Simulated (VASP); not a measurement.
# AlAs (m.gw) (Imm2) in VASP: single point with PBE

Aim: the single point of AlAs (m.gw) with PBE.

Program: VASP 6.6.1. These are calculated values, not measurements. Logs are shortened: lines on timing, memory, paths and dates and some standing lists are left out, and cuts for length are marked.

## 1. The cell of the first run

It takes space group Imm2 (No. 44, orthorhombic). Conventional cell: a = 4.028 Å, b = 4.065 Å, c = 5.696 Å, α = 90.00°, β = 90.00°, γ = 90.00°. Al (site symmetry mm2) has 4 As at 2.47 to 2.48 Å within 3.3 Å. As (site symmetry mm2) has 4 Al at 2.47 to 2.48 Å within 3.3 Å.

## 2. Single point, PBE

File INCAR:

```
SYSTEM = AlAs
  PREC = Accurate
  ENCUT = 500
  EDIFF = 1E-6
  ISMEAR = 0
  SIGMA = 0.01
  LREAL = .FALSE.
  LASPH = .TRUE.
  NELM = 120
  ALGO = Normal
  ISIF = 2
  LWAVE = .FALSE.
  LCHARG = .TRUE.
  GGA = PE
  LELF = .TRUE.
  LVHAR = .TRUE.
  NBANDS = 16
  GGA_COMPAT = .FALSE.
```

File KPOINTS:

```
regular mesh
0
G
  4 4 4
  0 0 0
```

File POSCAR:

```
AlAs
1.0
    4.0277701874      0.0000000000      0.0000000000
    0.0000000000      5.6961272251      0.0000000000
    0.0000000000      0.0000000000      4.0647022458
Al As
2 2
Direct
    0.0000000000      0.0006724579      0.0000000000
    0.5000000000      0.5006724579      0.5000000000
    0.0000000000      0.2493275421      0.5000000000
    0.5000000000      0.7493275421      0.0000000000
```

Potentials or basis: VASP PAW PBE potentials, release 64 (Al, As).

On the command line:

```console
cat potpaw_PBE.64/Al/POTCAR potpaw_PBE.64/As/POTCAR > POTCAR
mpirun -np 1 vasp_std > vasp.out
```

OUTCAR:

```text
SYSTEM = AlAs
   PREC = Accurate
   ENCUT = 500
   EDIFF = 1E-6
   ISMEAR = 0
   LREAL = .FALSE.
   LASPH = .TRUE.
   NELM = 120
   ISIF = 2
   GGA = PE

 ion  position               nearest neighbor table
   1  0.000  0.001  0.000-   4 2.47   4 2.47   3 2.48   3 2.48
   2  0.500  0.501  0.500-   3 2.47   3 2.47   4 2.48   4 2.48
   3  0.000  0.249  0.500-   2 2.47   2 2.47   1 2.48   1 2.48
   4  0.500  0.749  0.000-   1 2.47   1 2.47   2 2.48   2 2.48

  LATTYP: Found a simple orthorhombic cell.
 ALAT       =     4.0277701874
 B/A-ratio  =     1.0091693559
 C/A-ratio  =     1.4142135624

  Lattice vectors:

 A1 = (  -4.0277701874,   0.0000000000,   0.0000000000)
 A2 = (   0.0000000000,   0.0000000000,   4.0647022458)
 A3 = (   0.0000000000,   5.6961272251,   0.0000000000)

Analysis of symmetry for initial positions (statically):
=====================================================================
 Subroutine PRICEL returns following result:

  LATTYP: Found a body centered orthorhombic cell.
 ALAT       =     4.0277701874
 B/A-ratio  =     1.0091693559
 C/A-ratio  =     1.4142135624

  Lattice vectors:

 A1 = (   2.0138850937,   2.8480636126,   2.0323511229)
 A2 = (  -2.0138850937,   2.8480636126,  -2.0323511229)
 A3 = (  -2.0138850937,  -2.8480636126,   2.0323511229)

   2 primitive cells build up your supercell.

 Routine SETGRP: Setting up the symmetry group for a
 simple orthorhombic supercell.

 Subroutine GETGRP returns: Found  4 space group operations
 (whereof  4 operations were pure point group operations)
 out of a pool of  8 trial point group operations.

The static configuration has the point symmetry C_2v.

Analysis of symmetry for dynamics (positions and initial velocities):
=====================================================================
 Subroutine PRICEL returns following result:

  LATTYP: Found a body centered orthorhombic cell.
 ALAT       =     4.0277701874
 B/A-ratio  =     1.0091693559
 C/A-ratio  =     1.4142135624

  Lattice vectors:

 A1 = (   2.0138850937,   2.8480636126,   2.0323511229)
 A2 = (  -2.0138850937,   2.8480636126,  -2.0323511229)
 A3 = (  -2.0138850937,  -2.8480636126,   2.0323511229)

   2 primitive cells build up your supercell.

 Routine SETGRP: Setting up the symmetry group for a
 simple orthorhombic supercell.

 Subroutine GETGRP returns: Found  4 space group operations
 (whereof  4 operations were pure point group operations)
 out of a pool of  8 trial point group operations.

The dynamic configuration has the point symmetry C_2v.

 Subroutine INISYM returns: Found  4 space group operations
 (whereof  4 operations are pure point group operations),
 and found     2 'primitive' translations

----------------------------------------------------------------------------------------

                                     Primitive cell

  volume of cell :      46.6276

  direct lattice vectors                    reciprocal lattice vectors
     2.013885094  2.848063613  2.032351123     0.000000000  0.175557877  0.246020481
    -2.013885094  2.848063613 -2.032351123    -0.248276330  0.175557877 -0.000000000
    -2.013885094 -2.848063613  2.032351123    -0.248276330 -0.000000000  0.246020481

  length of vectors
     4.037034877  4.037034877  4.037034877     0.302236075  0.304075162  0.349524267

  position of ions in fractional coordinates (direct lattice)
     0.000672458  0.000672458  1.000000000
     0.749327542  0.249327542  0.500000000

  ion indices of the primitive-cell ions
   primitive index   ion index
                 1           1
                 2           3

----------------------------------------------------------------------------------------

 KPOINTS: regular mesh

Automatic generation of k-mesh.
 Grid dimensions read from file:
 generate k-points for:    4    4    4

 Generating k-lattice:

  Cartesian coordinates                     Fractional coordinates (reciprocal lattice)
     0.062069082  0.000000000  0.000000000     0.250000000  0.000000000  0.000000000
     0.000000000  0.043889469  0.000000000     0.000000000  0.250000000  0.000000000
     0.000000000  0.000000000  0.061505120     0.000000000  0.000000000  0.250000000

  Length of vectors
     0.062069082  0.043889469  0.061505120

  Shift w.r.t. Gamma in fractional coordinates (k-lattice)
     0.000000000  0.000000000  0.000000000

 Subroutine IBZKPT returns following result:
 ===========================================

 Found     27 irreducible k-points:

 Following reciprocal coordinates:
            Coordinates               Weight
  0.000000  0.000000  0.000000      1.000000
  0.250000  0.000000  0.000000      2.000000
  0.500000  0.000000  0.000000      1.000000
  0.000000  0.250000  0.000000      2.000000
  0.250000  0.250000  0.000000      4.000000
  0.500000  0.250000  0.000000      2.000000
[... 16 lines left out ...]
  0.250000  0.250000  0.500000      4.000000
  0.500000  0.250000  0.500000      2.000000
 [... further k-points ...]
   k-points           NKPTS =     27   k-points in BZ     NKDIM =     27   number of bands    NBANDS=     16
   number of dos      NEDOS =    301   number of ions     NIONS =      4
   total plane-waves  NPLWV =  37800
   dimension x,y,z NGX =    30 NGY =   42 NGZ =   30
   dimension x,y,z NGXF=    60 NGYF=   84 NGZF=   60
   ions per type =               2   2
   NGX,Y,Z   is equivalent  to a cutoff of  12.38, 12.26, 12.27 a.u.
   NGXF,Y,Z  is equivalent  to a cutoff of  24.76, 24.52, 24.54 a.u.
 SYSTEM =  AlAs
   PREC   = accura    normal or accurate (medium, high low for compatibility)
   ISTART =      0    job   : 0-new  1-cont  2-samecut
   ICHARG =      2    charge: 1-file 2-atom 10-const
   ISPIN  =      1    spin polarized calculation?
   LNONCOLLINEAR =      F non collinear calculations
   LSORBIT =      F    spin-orbit coupling
   LASPH  =      T    aspherical Exc in radial PAW
   ENCUT  =  500.0 eV  36.75 Ry    6.06 a.u.   7.34 10.39  7.41*2*pi/ulx,y,z
   NELM   =    120;   NELMIN=  2; NELMDL= -5     # of ELM steps
   EDIFF  = 0.1E-05   stopping-criterion for ELM
   LREAL  =      F    real-space projection
   EDIFFG = 0.1E-04   stopping-criterion for IOM
   NSW    =      0    number of steps for IOM
   IBRION =     -1    ionic relax: 0-MD 1-quasi-New 2-CG
   NFREE  =      0    steps in history (QN), initial steepest desc. (CG)
   ISIF   =      2    stress and relaxation
   ISYM   =      2    0-nonsym 1-usesym 2-fastsym
   POTIM  = 0.5000    time-step for ionic-motion
   TEBEG  =    0.0;   TEEND  =   0.0 temperature during run
   PSTRESS=    0.0 pullay stress
   NELECT =      16.0000    total number of electrons
   NUPDOWN=      -1.0000    fix difference up-down
   EMIN   =  10.00;   EMAX   =-10.00  energy-range for DOS
   EFERMI =   0.00;   METHOD = LEGACY
   ISMEAR =     0;   SIGMA  =   0.01  broadening in eV -4-tet -1-fermi 0-gaus
   EFERMI_NEDOS =   21; number of points for ismear=-14 and -15
   IALGO  =     38    algorithm
   IMIX   =      4    mixing-type and parameters
     AMIX     =   0.40;   BMIX     =  1.00
     AMIX_MAG =   1.60;   BMIX_MAG =  1.00
  volume/ion in A,a.u.               =      23.31       157.33
  Fermi-wavevector in a.u.,A,eV,Ry     =   0.909684  1.719053 11.259156  0.827525
  Thomas-Fermi vector in A             =   2.033757
   LORBIT       =      0    0 simple, 1 ext, 2 COOP (PROOUT), +10 PAW based schemes
   GGA     = PE    functional components
   LHFCALC =     F    Hartree Fock is set to
   AEXX    =    0.0000 exact exchange contribution
   IVDW    =     0    specifies the selected vdW correction
   LEPSILON=     F    determine dielectric tensor
   LRPA    =     F    only Hartree local field effects (RPA)
 non-spin polarized calculation
 Gauss-broadening in eV      SIGMA  =   0.01
  energy-cutoff  :      500.00
  volume of cell :       93.26
 maximum number of plane-waves:      2405
 NGX is ok and might be reduce to    30
   NGX = 15   NGY = 21   NGZ = 15

 number of electron      16.0000002 magnetization

 Free energy of the ion-electron system (eV)
  ---------------------------------------------------
  ext. energy  EPLUGINS =         0.00000000
  ---------------------------------------------------
  free energy    TOTEN  =       -18.69817076 eV

  energy without entropy =      -18.69817076  energy(sigma->0) =      -18.69817076

 E-fermi :   3.7911     XC(G=0):  -8.9274

 val. band max:        3.6988050978   @ k =   0.0000   0.0000   0.0000
 cond. band min:       5.1239150235   @ k =   0.0000   0.0000   0.0000
 fundamental gap:      1.4251099257
 Fermi energy:         3.7910804003

 k-point     1 :       0.0000    0.0000    0.0000
  band No.  band energies     occupation
      1      -8.0425      2.00000
      2      -6.1481      2.00000
      3      -1.6555      2.00000
      4       1.4826      2.00000
      5       1.5856      2.00000
      6       3.6263      2.00000
[... 8 lines left out ...]
     15      12.3868      0.00000
     16      12.5777      0.00000

 k-point     2 :       0.2500    0.0000    0.0000
  band No.  band energies     occupation
      1      -7.6551      2.00000
      2      -6.1742      2.00000
      3      -1.4129      2.00000
      4       0.3772      2.00000
      5       1.2551      2.00000
      6       1.8484      2.00000
[... 8 lines left out ...]
     15      11.0652      0.00000
     16      11.6925      0.00000

 k-point     3 :       0.5000    0.0000    0.0000
  band No.  band energies     occupation
      1      -6.7446      2.00000
      2      -6.7446      2.00000
      3      -0.8055      2.00000
      4      -0.8055      2.00000
      5       0.9027      2.00000
      6       0.9027      2.00000
[... 8 lines left out ...]
     15       9.8470      0.00000
     16       9.8470      0.00000

 k-point     4 :       0.0000    0.2500    0.0000
  band No.  band energies     occupation
      1      -7.8442      2.00000
      2      -6.5567      2.00000
      3      -0.9964      2.00000
      4       1.6963      2.00000
      5       1.7975      2.00000
      6       2.2827      2.00000
[... 8 lines left out ...]
     15      11.0656      0.00000
     16      12.3474      0.00000

 k-point     5 :       0.2500    0.2500    0.0000
  band No.  band energies     occupation
      1      -7.4814      2.00000
      2      -6.4495      2.00000
      3      -1.2795      2.00000
      4       0.3500      2.00000
      5       1.0262      2.00000
      6       2.0327      2.00000
[... 8 lines left out ...]
     15       9.9808      0.00000
     16      10.4843      0.00000

 k-point     6 :       0.5000    0.2500    0.0000
  band No.  band energies     occupation
      1      -6.7079      2.00000
      2      -6.7079      2.00000
      3      -1.3964      2.00000
      4      -1.3964      2.00000
      5       1.8868      2.00000
      6       1.8868      2.00000
[... 8 lines left out ...]
     15      11.4708      0.00000
     16      11.4708      0.00000
[... 267 lines left out ...]
 k-point    21 :       0.5000    0.0000    0.5000
  band No.  band energies     occupation
      1      -6.1613      2.00000
      2      -6.1613      2.00000
      3      -1.6827      2.00000
      4      -1.6827      2.00000
      5       1.5625      2.00000
      6       1.5625      2.00000
[... 8 lines left out ...]
     15      13.8209      0.00000
     16      13.8209      0.00000

 k-point    22 :       0.0000    0.2500    0.5000
  band No.  band energies     occupation
      1      -6.7344      2.00000
      2      -6.7344      2.00000
      3      -1.4139      2.00000
      4      -1.4139      2.00000
      5       1.8868      2.00000
      6       1.8868      2.00000
[... 8 lines left out ...]
     15      11.5246      0.00000
     16      11.5246      0.00000

 k-point    23 :       0.2500    0.2500    0.5000
  band No.  band energies     occupation
      1      -6.4705      2.00000
      2      -6.4705      2.00000
      3      -1.3006      2.00000
      4      -1.3006      2.00000
      5       1.0147      2.00000
      6       1.0147      2.00000
[... 8 lines left out ...]
     15      10.5495      0.00000
     16      10.5495      0.00000

 k-point    24 :       0.5000    0.2500    0.5000
  band No.  band energies     occupation
      1      -6.1464      2.00000
      2      -6.1464      2.00000
      3      -1.5411      2.00000
      4      -1.5411      2.00000
      5       1.0589      2.00000
      6       1.0589      2.00000
[... 8 lines left out ...]
     15      12.3847      0.00000
     16      12.3847      0.00000

 [... further k-points ...]
[... 5 lines left out ...]
  --------------------------------------------------------------------------------------
  -------------------------------------------------------------------------------------
  Total        0.8503995      0.2462775      0.2869248      0.0000000      0.0000000      0.0000000
  in kB       14.6103456      4.2311878      4.9295300      0.0000000      0.0000000      0.0000000
  external PRESSURE =       7.9236878 kB  Pullay stress =       0.0000000 kB

 VOLUME and BASIS-vectors are now :
 -----------------------------------------------------------------------------
  energy-cutoff  :      500.00
  volume of cell :       93.26
      direct lattice vectors                 reciprocal lattice vectors
     4.027770187  0.000000000  0.000000000     0.248276330  0.000000000  0.000000000
     0.000000000  5.696127225  0.000000000     0.000000000  0.175557877  0.000000000
     0.000000000  0.000000000  4.064702246     0.000000000  0.000000000  0.246020481

 POSITION                                       TOTAL-FORCE (eV/Angst)
 -----------------------------------------------------------------------------------
      0.00000      0.00383      0.00000         0.000000     -0.000982     -0.000000
      2.01389      2.85189      2.03235         0.000000     -0.000982     -0.000000
      0.00000      1.42020      2.03235        -0.000000      0.000982      0.000000
      2.01389      4.26827      0.00000        -0.000000      0.000982      0.000000
 -----------------------------------------------------------------------------------
    total drift:                                0.000000     -0.000114      0.000000

  FREE ENERGIE OF THE ION-ELECTRON SYSTEM (eV)
  ---------------------------------------------------
  free  energy   TOTEN  =       -18.6981707592 eV

  energy  without entropy=      -18.6981707592  energy(sigma->0) =      -18.69817076
```

Wall time 19 s (1 thread of Intel Xeon 6975P-C (Granite Rapids), shared host); peak memory 0.19 GiB.

Results:

- Free energy: -18.6982 eV
- Pressure: 0.8 GPa
- Band gap on the k mesh: 1.43 eV

Stress tensor (GPa, compression positive):
```
1.46 0.00 0.00
0.00 0.42 0.00
0.00 0.00 0.49
```

A k mesh can miss the band edges.
